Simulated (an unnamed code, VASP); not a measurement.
**Zr3O in VASP and in the unnamed code**

```xyz
8
Lattice="5.7261 0.0000 0.0000 -2.8630 4.9589 0.0000 0.0000 0.0000 5.2686" Properties=species:S:1:pos:R:3 pbc="T T T"
Zr    1.9610    0.0000    0.0000
Zr    0.9805    1.6982    2.6343
Zr   -0.9805    1.6982    0.0000
Zr    3.7651    0.0000    2.6343
Zr    1.8826    3.2607    0.0000
Zr   -1.8826    3.2607    2.6343
O     0.0000    3.3060    1.3171
O     2.8630    1.6530    3.9514
```

Alike in both runs: functional r2SCAN; k mesh 7 × 7 × 7; occupations fermi-dirac, width 0.1 eV; no spin polarisation.

The unnamed code relaxed the structure, and its values are those at the end. VASP's run is a single point on that final structure, the one shown.

|  | VASP | unnamed code |
| --- | --- | --- |
| version | VASP 6.6.1 | unnamed code |
| potentials or method | VASP PAW PBE potentials, release 64 (Zr_sv, O), cutoff 520 eV | PAW plane waves |
| valence electrons in the cell | 84 | 84 |

|  | VASP | unnamed code | unnamed code less VASP |
| --- | --- | --- | --- |
| pressure (GPa) | -5.0 | -5.1 | -0.05 |
| rms of the force components (eV/Å) | 0.010 | 0.005 | -0.0056 |

VASP's potentials were made for PBE, not for r2SCAN. The functional is the same, so the differences come from potentials, cutoffs and numerics. The unnamed code's warnings: stress scf threshold loose.

Cost of the runs:

|  | VASP | unnamed code |
| --- | --- | --- |
| wall time | not given | 82 s |
| run on | 1 core | 2 threads |
| processor | Intel Xeon Platinum 8488C (Sapphire Rapids) | Intel Xeon Platinum 8375C (Ice Lake) |
| launch command | `mpirun -np 1 vasp_std > vasp.out` | `dft run input.yaml --threads 2 --pin off --max-ram 5632MiB --backend cpu --events-out ev --progress --plain --runs-dir out` |

Each run was timed once on a host shared with other jobs, which can slow it. The unnamed code's time covers its whole relaxation, of 3 steps. The unnamed code was a development build.
